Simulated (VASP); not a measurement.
Se, 3 atoms in the cell. The structure is trigonal, space group P3_121 (No. 152). Conventional cell: a = 4.366 Å, b = 4.366 Å, c = 4.954 Å, α = 90.00°, β = 90.00°, γ = 120.00°. Within 3.1 Å of Se (site symmetry 2) lie 2 Se at 2.37 Å. 

```yaml
Program: VASP 6.6.1
Task: single point
Functional: PBE
Potentials_or_basis: VASP PAW PBE potentials, release 64 (Se)
Cutoff: 500 eV
k_mesh: 3 × 3 × 4
Occupations: gaussian, width 0.01 eV
Spin: no spin polarisation
Dipole_correction: no
Further_INCAR_settings: ALGO = Normal; EDIFF = 1e-06; NBANDS = 16
```

Potentials or basis: VASP PAW PBE potentials, release 64 (Se).

The run is started by

```console
$ cat potpaw_PBE.64/Se/POTCAR > POTCAR
$ mpirun -np 1 vasp_std > vasp.out
```

Hardware: 1 thread of Intel Xeon 8481C, with other jobs on the host.

**Question.** How long does it take, and how much memory?

**Answer.** Run time: 11 s on 1 thread of Intel Xeon 8481C (shared host), peak memory 0.18 GiB. Counts: scf iterations 12, k points 10.
